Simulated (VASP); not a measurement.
## Mg9O8 (a cell with a defect): single point with PBE

Mg9O8 (a cell with a defect):

```xyz
17
Lattice="0.0000 4.2270 4.2270 4.2270 0.0000 4.2270 4.2270 4.2270 0.0000" Properties=species:S:1:pos:R:3 pbc="T T T"
Mg   -0.2506    0.0598    0.0439
Mg    2.0066    2.0477   -0.1073
Mg    1.9832   -0.0496    2.0045
Mg    4.1484    2.0611    2.0347
Mg    0.8466    2.9396    2.9602
Mg    2.1573    4.2867    1.8625
Mg    2.1381    1.8317    4.2511
Mg    4.1183    4.1774    4.0963
Mg    8.0311    6.0655    5.9174
O     2.1539    2.0546    1.9686
O     4.1543    4.1035    2.0406
O     4.1719    2.0932    4.0292
O     6.1820    4.0808    4.0681
O     1.9457    4.1147    4.0590
O     4.0823    6.2814    4.2673
O     4.1098    4.2295    6.2227
O     6.1430    6.3202    6.2850
```

```json
{
 "Program": "VASP 6.6.1",
 "Task": "single point",
 "Functional": "PBE",
 "Potentials or basis": "VASP PAW PBE potentials, release 64 (Mg, O)",
 "Cutoff": "520 eV",
 "k mesh": "2 × 2 × 2",
 "Occupations": "gaussian, width 0.02 eV",
 "Spin": "no spin polarisation",
 "Dipole correction": "no",
 "Further INCAR settings": "ALGO = Normal; EDIFF = 1e-06; NBANDS = 47"
}
```

The pressure is 39.8 GPa, the largest force is 0.215 eV/Å and the band gap on the k mesh is zero (bands 33 and 34 overlap by 0.27 eV).

Forces in eV/Å, atoms in the order of the input:
```
Mg  -0.052  0.005 -0.016
Mg  -0.016  0.005 -0.016
Mg   0.024 -0.033 -0.002
Mg   0.002  0.026  0.002
Mg   0.038  0.075  0.037
Mg  -0.016  0.005 -0.052
Mg   0.023  0.015  0.023
Mg  -0.002 -0.033  0.023
Mg   0.092 -0.172  0.092
O    0.000 -0.010 -0.034
O   -0.011  0.050 -0.011
O   -0.005  0.002  0.012
O   -0.011  0.008 -0.011
O   -0.018  0.034 -0.018
O   -0.034 -0.009  0.000
O   -0.025  0.030 -0.024
O    0.012  0.002 -0.005
```

Stress tensor (GPa, compression positive):
```
41.05  1.33  1.54
 1.33 37.32  1.33
 1.54  1.33 41.06
```

Levels at points of the mesh, in eV from the Fermi level:
| k point | band 31 | band 32 | band 33 | band 34 | band 35 | band 36 |
| --- | --- | --- | --- | --- | --- | --- |
| (0.00, 0.00, 0.00) | -6.68 | -6.58 | -2.42 | -0.05 | 0.62 | 0.86 |
| (0.50, 0.00, 0.00) | -6.85 | -6.80 | -0.47 | 0.06 | 1.00 | 1.83 |
| (0.00, 0.50, 0.00) | -6.89 | -6.82 | -0.49 | -0.09 | 1.12 | 1.74 |
| (0.00, 0.00, 0.50) | -6.85 | -6.80 | -0.47 | 0.06 | 1.00 | 1.83 |
| (0.50, 0.50, 0.50) | -6.94 | -6.92 | -0.36 | -0.18 | 1.47 | 1.71 |
| (0.50, 0.50, 0.00) | -7.10 | -7.01 | 0.08 | 0.56 | 1.51 | 2.06 |
| (0.00, 0.50, 0.50) | -7.10 | -7.01 | 0.08 | 0.56 | 1.51 | 2.06 |
| (0.50, 0.00, 0.50) | -7.13 | -7.03 | 0.05 | 0.68 | 1.41 | 1.92 |

Wall time 2.1 min on 1 thread of Intel Xeon 8481C, on a shared host, peak memory 0.33 GiB.

Caveat: the k points lie up to 0.64 Å⁻¹ apart.
